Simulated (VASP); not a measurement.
# GaP in VASP: notebook

GaP is run at these levels: PBE+D3(BJ); tasks: single point.

Everything below comes from runs of VASP 6.6.1. Logs are shortened: lines on timing, memory, paths and dates and some standing lists are left out, and cuts for length are marked.

### 1 The cell of the first run

The cell holds a slab with vacuum, 2 atoms: a = 3.887 Å, b = 3.887 Å, c = 28.000 Å, α = 90.00°, β = 90.00°, γ = 120.00°.

### 2 Single point, PBE+D3(BJ)

Contents of INCAR:

```
SYSTEM = GaP
PREC = Accurate
ENCUT = 400
EDIFF = 1E-6
ISMEAR = 0
SIGMA = 0.02
LREAL = .False.
LASPH = .True.
NELM = 120
ALGO = Normal
ISIF = 2
LWAVE = .False.
LCHARG = .False.
LDIPOL = .True.
IDIPOL = 3
DIPOL = 0.5 0.5 0.500
GGA = PE
IVDW = 12
NBANDS = 16
GGA_COMPAT = .False.
NELMDL = -8
```

Contents of KPOINTS:

```
Automatic mesh
0
Gamma
  9 9 1
  0 0 0
```

Contents of POSCAR:

```
GaP
1.0
    3.8870000000      0.0000000000      0.0000000000
   -1.9435000000      3.3662407445      0.0000000000
    0.0000000000      0.0000000000     28.0000000000
Ga P
1 1
Direct
    0.3333333333      0.6666666667      0.5127500000
    0.6666666667      0.3333333333      0.4872500000
```

Potentials or basis: VASP PAW PBE potentials, release 64 (Ga_d, P).

Launch:

```
cat potpaw_PBE.64/Ga_d/POTCAR potpaw_PBE.64/P/POTCAR > POTCAR
mpirun -np 1 vasp_std > vasp.out
```

OUTCAR:

```text
SYSTEM = GaP
   PREC = Accurate
   ENCUT = 400
   EDIFF = 1E-6
   ISMEAR = 0
   LREAL = .False.
   LASPH = .True.
   NELM = 120
   ISIF = 2
   GGA = PE
   IVDW = 12
   NELMDL = -8
 IVDW          = 12

 ion  position               nearest neighbor table
   1  0.333  0.667  0.513-   2 2.36   2 2.36   2 2.36
   2  0.667  0.333  0.487-   1 2.36   1 2.36   1 2.36

  LATTYP: Found a hexagonal cell.
 ALAT       =     3.8870000000
 C/A-ratio  =     7.2034988423

  Lattice vectors:

 A1 = (   3.8870000000,   0.0000000000,   0.0000000000)
 A2 = (  -1.9435000000,   3.3662407445,   0.0000000000)
 A3 = (   0.0000000000,   0.0000000000,  28.0000000000)

Analysis of symmetry for initial positions (statically):
=====================================================================
 Subroutine PRICEL returns:
 Original cell was already a primitive cell.

 Routine SETGRP: Setting up the symmetry group for a
 hexagonal supercell.

 Subroutine GETGRP returns: Found  6 space group operations
 (whereof  6 operations were pure point group operations)
 out of a pool of 24 trial point group operations.

The static configuration has the point symmetry C_3v.

Analysis of symmetry for dynamics (positions and initial velocities):
=====================================================================
 Subroutine PRICEL returns:
 Original cell was already a primitive cell.

 Routine SETGRP: Setting up the symmetry group for a
 hexagonal supercell.

 Subroutine GETGRP returns: Found  6 space group operations
 (whereof  6 operations were pure point group operations)
 out of a pool of 24 trial point group operations.

The dynamic configuration has the point symmetry C_3v.

 Subroutine INISYM returns: Found  6 space group operations
 (whereof  6 operations are pure point group operations),
 and found     1 'primitive' translations

----------------------------------------------------------------------------------------

                                     Primitive cell

  volume of cell :     366.3682

  direct lattice vectors                    reciprocal lattice vectors
     3.887000000  0.000000000  0.000000000     0.257267816  0.148533643  0.000000000
    -1.943500000  3.366240745  0.000000000     0.000000000  0.297067285  0.000000000
     0.000000000  0.000000000 28.000000000     0.000000000  0.000000000  0.035714286

  length of vectors
     3.887000000  3.887000000 28.000000000     0.297067285  0.297067285  0.035714286

  position of ions in fractional coordinates (direct lattice)
     0.333333333  0.666666667  0.512750000
     0.666666667  0.333333333  0.487250000

  ion indices of the primitive-cell ions
   primitive index   ion index
                 1           1
                 2           2

----------------------------------------------------------------------------------------

 KPOINTS: Automatic mesh

Automatic generation of k-mesh.
 Grid dimensions read from file:
 generate k-points for:    9    9    1

 Generating k-lattice:

  Cartesian coordinates                     Fractional coordinates (reciprocal lattice)
     0.028585313  0.016503738  0.000000000     0.111111111 -0.000000000  0.000000000
     0.000000000  0.033007476  0.000000000     0.000000000  0.111111111  0.000000000
     0.000000000  0.000000000  0.035714286     0.000000000  0.000000000  1.000000000

  Length of vectors
     0.033007476  0.033007476  0.035714286

  Shift w.r.t. Gamma in fractional coordinates (k-lattice)
     0.000000000  0.000000000  0.000000000

 Subroutine IBZKPT returns following result:
 ===========================================

 Found     12 irreducible k-points:

 Following reciprocal coordinates:
            Coordinates               Weight
  0.000000  0.000000  0.000000      1.000000
  0.111111 -0.000000  0.000000      6.000000
  0.222222 -0.000000  0.000000      6.000000
  0.333333 -0.000000  0.000000      6.000000
  0.444444 -0.000000  0.000000      6.000000
  0.111111  0.111111  0.000000      6.000000
  0.222222  0.111111  0.000000     12.000000
  0.333333  0.111111  0.000000     12.000000
  0.444444  0.111111  0.000000      6.000000
  0.222222  0.222222  0.000000      6.000000
  0.333333  0.222222  0.000000     12.000000
  0.333333  0.333333  0.000000      2.000000
   k-points           NKPTS =     12   k-points in BZ     NKDIM =     12   number of bands    NBANDS=     16
   number of dos      NEDOS =    301   number of ions     NIONS =      2
   total plane-waves  NPLWV = 150528
   dimension x,y,z NGX =    28 NGY =   28 NGZ =  192
   dimension x,y,z NGXF=    56 NGYF=   56 NGZF=  384
   ions per type =               1   1
   NGX,Y,Z   is equivalent  to a cutoff of  11.98, 11.98, 11.40 a.u.
   NGXF,Y,Z  is equivalent  to a cutoff of  23.95, 23.95, 22.80 a.u.
 SYSTEM =  GaP
   PREC   = accura    normal or accurate (medium, high low for compatibility)
   ISTART =      0    job   : 0-new  1-cont  2-samecut
   ICHARG =      2    charge: 1-file 2-atom 10-const
   ISPIN  =      1    spin polarized calculation?
   LNONCOLLINEAR =      F non collinear calculations
   LSORBIT =      F    spin-orbit coupling
   LASPH  =      T    aspherical Exc in radial PAW
   ENCUT  =  400.0 eV  29.40 Ry    5.42 a.u.   6.34  6.34 45.66*2*pi/ulx,y,z
   NELM   =    120;   NELMIN=  2; NELMDL= -8     # of ELM steps
   EDIFF  = 0.1E-05   stopping-criterion for ELM
   LREAL  =      F    real-space projection
   EDIFFG = 0.1E-04   stopping-criterion for IOM
   NSW    =      0    number of steps for IOM
   IBRION =     -1    ionic relax: 0-MD 1-quasi-New 2-CG
   NFREE  =      0    steps in history (QN), initial steepest desc. (CG)
   ISIF   =      2    stress and relaxation
   ISYM   =      2    0-nonsym 1-usesym 2-fastsym
   POTIM  = 0.5000    time-step for ionic-motion
   TEBEG  =    0.0;   TEEND  =   0.0 temperature during run
   PSTRESS=    0.0 pullay stress
   NELECT =      18.0000    total number of electrons
   NUPDOWN=      -1.0000    fix difference up-down
   EMIN   =  10.00;   EMAX   =-10.00  energy-range for DOS
   EFERMI =   0.00;   METHOD = LEGACY
   ISMEAR =     0;   SIGMA  =   0.02  broadening in eV -4-tet -1-fermi 0-gaus
   EFERMI_NEDOS =   21; number of points for ismear=-14 and -15
   IALGO  =     38    algorithm
   IMIX   =      4    mixing-type and parameters
     AMIX     =   0.40;   BMIX     =  1.00
     AMIX_MAG =   1.60;   BMIX_MAG =  1.00
  volume/ion in A,a.u.               =     183.18      1236.19
  Fermi-wavevector in a.u.,A,eV,Ry     =   0.599597  1.133075  4.891527  0.359517
  Thomas-Fermi vector in A             =   1.651140
   LORBIT       =      0    0 simple, 1 ext, 2 COOP (PROOUT), +10 PAW based schemes
   GGA     = PE    functional components
   LHFCALC =     F    Hartree Fock is set to
   AEXX    =    0.0000 exact exchange contribution
   IVDW    =    12    specifies the selected vdW correction
   LEPSILON=     F    determine dielectric tensor
   LRPA    =     F    only Hartree local field effects (RPA)
 non-spin polarized calculation
 Gauss-broadening in eV      SIGMA  =   0.02
  energy-cutoff  :      400.00
  volume of cell :      366.37
 maximum number of plane-waves:      6691
 NGX is ok and might be reduce to    28
   NGX = 13   NGY = 13   NGZ = 91

 dipolmoment           0.000000      0.000000      0.000002 electrons x Angstroem

 number of electron      17.9999997 magnetization

 dipolmoment           0.000000      0.000000     -0.093739 electrons x Angstroem

 Free energy of the ion-electron system (eV)
  ---------------------------------------------------
  ext. energy  EPLUGINS =         0.00000000
  ---------------------------------------------------
  free energy    TOTEN  =        -8.14068318 eV

  energy without entropy =       -8.14068318  energy(sigma->0) =       -8.14068318

 E-fermi :  -3.9622     XC(G=0):  -1.6017

 val. band max:       -4.0592380484   @ k =   0.0000   0.0000   0.0000
 cond. band min:      -2.4629524247   @ k =   0.3333   0.3333   0.0000
 fundamental gap:      1.5962856237
 Fermi energy:        -3.9621833022

 k-point     1 :       0.0000    0.0000    0.0000
  band No.  band energies     occupation
      1     -18.3660      2.00000
      2     -18.2774      2.00000
      3     -18.2774      2.00000
      4     -18.1893      2.00000
      5     -18.1893      2.00000
      6     -14.7812      2.00000
[... 8 lines left out ...]
     15       1.0742      0.00000
     16       1.4426      0.00000

 k-point     2 :       0.1111   -0.0000    0.0000
  band No.  band energies     occupation
      1     -18.3620      2.00000
      2     -18.2817      2.00000
      3     -18.2769      2.00000
      4     -18.1914      2.00000
      5     -18.1848      2.00000
      6     -14.6520      2.00000
[... 8 lines left out ...]
     15       1.5183      0.00000
     16       1.5930      0.00000

 k-point     3 :       0.2222   -0.0000    0.0000
  band No.  band energies     occupation
      1     -18.3537      2.00000
      2     -18.2915      2.00000
      3     -18.2763      2.00000
      4     -18.1965      2.00000
      5     -18.1730      2.00000
      6     -14.2779      2.00000
[... 8 lines left out ...]
     15       2.1498      0.00000
     16       2.3983      0.00000

 k-point     4 :       0.3333   -0.0000    0.0000
  band No.  band energies     occupation
      1     -18.3488      2.00000
      2     -18.2988      2.00000
      3     -18.2762      2.00000
      4     -18.2020      2.00000
      5     -18.1590      2.00000
      6     -13.7202      2.00000
[... 8 lines left out ...]
     15       2.9503      0.00000
     16       3.2522      0.00000
[... 96 lines left out ...]
 k-point    10 :       0.2222    0.2222    0.0000
  band No.  band energies     occupation
      1     -18.3432      2.00000
      2     -18.3009      2.00000
      3     -18.2789      2.00000
      4     -18.1999      2.00000
      5     -18.1593      2.00000
      6     -13.4170      2.00000
[... 8 lines left out ...]
     15       2.6370      0.00000
     16       3.0430      0.00000

 k-point    11 :       0.3333    0.2222    0.0000
  band No.  band energies     occupation
      1     -18.3411      2.00000
      2     -18.3013      2.00000
      3     -18.2806      2.00000
      4     -18.1997      2.00000
      5     -18.1565      2.00000
      6     -12.9532      2.00000
[... 8 lines left out ...]
     15       3.8112      0.00000
     16       3.9426      0.00000

 k-point    12 :       0.3333    0.3333    0.0000
  band No.  band energies     occupation
      1     -18.3384      2.00000
      2     -18.3017      2.00000
      3     -18.2822      2.00000
      4     -18.1975      2.00000
      5     -18.1586      2.00000
      6     -12.7650      2.00000
[... 8 lines left out ...]
     15       3.8985      0.00000
     16       4.6586      0.00000

------------------------ aborting loop because EDIFF is reached ----------------------------------------

 vacuum level on the upper side and lower side of the slab       (xc-potential included)        -0.644         0.627

 Edisp (eV)   -0.25555

 E8    (eV) :    -0.1156

  FORCE on cell =-STRESS in cart. coord.  units (eV):
  Direction    XX          YY          ZZ          XY          YZ          ZX
  --------------------------------------------------------------------------------------
  -------------------------------------------------------------------------------------
  Total      -1.08286    -1.08286    -0.70064     0.00000    -0.00000     0.00000
  in kB      -4.73551    -4.73551    -3.06399     0.00000    -0.00000     0.00000
  external pressure =       -4.18 kB  Pullay stress =        0.00 kB

 VOLUME and BASIS-vectors are now :
 -----------------------------------------------------------------------------
  energy-cutoff  :      400.00
  volume of cell :      366.37
      direct lattice vectors                 reciprocal lattice vectors
     3.887000000  0.000000000  0.000000000     0.257267816  0.148533643  0.000000000
    -1.943500000  3.366240745  0.000000000     0.000000000  0.297067285  0.000000000
     0.000000000  0.000000000 28.000000000     0.000000000  0.000000000  0.035714286

 POSITION                                       TOTAL-FORCE (eV/Angst)
 -----------------------------------------------------------------------------------
     -0.00000      2.24416     14.35700         0.000000     -0.000000     -0.906786
      1.94350      1.12208     13.64300        -0.000000      0.000000      0.906786
 -----------------------------------------------------------------------------------
    total drift:                               -0.000003      0.000002      0.000520

  FREE ENERGIE OF THE ION-ELECTRON SYSTEM (eV)
  ---------------------------------------------------
  free  energy   TOTEN  =        -8.3962307156 eV

  energy  without entropy=       -8.3962307156  energy(sigma->0) =       -8.39623072

 vacuum level on the upper side and lower side of the slab         0.370         1.669
```

It took 98 s on 1 thread of Intel Xeon 8481C, shared host; peak memory 0.39 GiB.

Results:

```
Free energy                : -8.3962 eV
Largest force              : 0.907 eV/Å
Band gap on the k mesh     : 1.60 eV (least direct gap 1.85 eV)
Dispersion energy per atom : -0.128 eV
```

Forces on the atoms (eV/Å):
```
Ga   0.000  0.000 -0.907
P    0.000  0.000  0.907
```

### 3 Single point, PBE+D3(BJ)

This run uses another cell than the first one.

Contents of INCAR:

```
SYSTEM = GaP
  PREC = Accurate
  ENCUT = 400
  EDIFF = 1E-6
  ISMEAR = 0
  SIGMA = 0.02
  LREAL = .False.
  LASPH = .True.
  NELM = 120
  ALGO = Normal
  ISIF = 2
  LWAVE = .False.
  LCHARG = .False.
  LDIPOL = .True.
  IDIPOL = 3
  DIPOL = 0.5 0.5 0.500
  GGA = PE
  IVDW = 12
  NBANDS = 16
  GGA_COMPAT = .False.
  NELMDL = -8
```

KPOINTS is that of step 2.

Contents of POSCAR:

```
GaP
1.0
    3.8370000000      0.0000000000      0.0000000000
   -1.9185000000      3.3229394743      0.0000000000
    0.0000000000      0.0000000000     28.0000000000
Ga P
1 1
Direct
    0.3333333333      0.6666666667      0.5076607143
    0.6666666667      0.3333333333      0.4923392857
```

Potentials or basis: VASP PAW PBE potentials, release 64 (Ga_d, P).

Launch:

```
cat potpaw_PBE.64/Ga_d/POTCAR potpaw_PBE.64/P/POTCAR > POTCAR
mpirun -np 1 vasp_std > vasp.out
```

It took 2 min on 1 thread of Intel Xeon 8481C, shared host; peak memory 0.4 GiB.

It converged, with:

* Free energy: -8.5099 eV
* Largest force: 0.021 eV/Å
* Band gap on the k mesh: 2.09 eV (least direct gap 2.18 eV)
* Dispersion energy per atom: -0.133 eV

Forces on the atoms (eV/Å):
```
Ga   0.000  0.000  0.021
P    0.000  0.000 -0.021
```

Levels at points of the mesh, in eV from the valence-band top:
```csv
k point,band 6,band 7,band 8,band 9,band 10,band 11,band 12,band 13
"(0.00, 0.00, 0.00)",-11.09,-2.38,-0.30,-0.30,2.09,3.73,4.99,5.02
```

### 4 Single point, PBE+D3(BJ)

This run uses another cell than the first one.

Contents of INCAR:

```
PREC     = Accurate       # precision mode
ENCUT    = 400            # plane-wave cutoff, eV
EDIFF    = 1E-6           # SCF threshold, eV
ISMEAR   = 0              # smearing method
SIGMA    = 0.02           # smearing width, eV
LREAL    = F              # projectors in reciprocal space
LASPH    = T              # aspherical terms in the spheres
NELM     = 120            # most SCF steps
ALGO     = Normal         # electronic algorithm
ISIF     = 2              # what is computed and relaxed
LWAVE    = F              # write WAVECAR
LCHARG   = F              # write CHGCAR
LDIPOL   = T            
IDIPOL   = 3            
DIPOL    = 0.5 0.5 0.500
GGA      = PE             # functional
IVDW     = 12             # dispersion correction
NBANDS   = 16             # bands
GGA_COMPAT= F            
NELMDL   = -8
```

Contents of KPOINTS:

```
regular mesh
0
Gamma
  9 9 1
```

Contents of POSCAR:

```
GaP
1.0
    3.9370000000      0.0000000000      0.0000000000
   -1.9685000000      3.4095420147      0.0000000000
    0.0000000000      0.0000000000     28.0000000000
Ga P
1 1
Direct
    0.3333333333      0.6666666667      0.5153035714
    0.6666666667      0.3333333333      0.4846964286
```

Launch:

```
cat potpaw_PBE.64/Ga_d/POTCAR potpaw_PBE.64/P/POTCAR > POTCAR
mpirun -np 1 vasp_std > vasp.out
```

It took 2 min on 1 thread of Intel Xeon (Emerald Rapids), shared host; peak memory 0.39 GiB.

The run converged. Its results:

| Quantity | Value |
| --- | --- |
| Free energy | -8.1788 eV |
| Largest force | 1.587 eV/Å |
| Band gap on the k mesh | 1.11 eV (least direct gap 1.58 eV) |
| Dispersion energy per atom | -0.124 eV |

Forces in eV/Å, atoms in the order of the input:
```
Ga   0.000  0.000 -1.587
P    0.000  0.000  1.587
```

Levels at points of the mesh, in eV from the valence-band top:
| k point | band 7 | band 8 | band 9 | band 10 | band 11 | band 12 |
| --- | --- | --- | --- | --- | --- | --- |
| (0.00, 0.00, 0.00) | -3.16 | 0.00 | 0.00 | 1.58 | 2.69 | 4.15 |

[end of part 1 of 2]
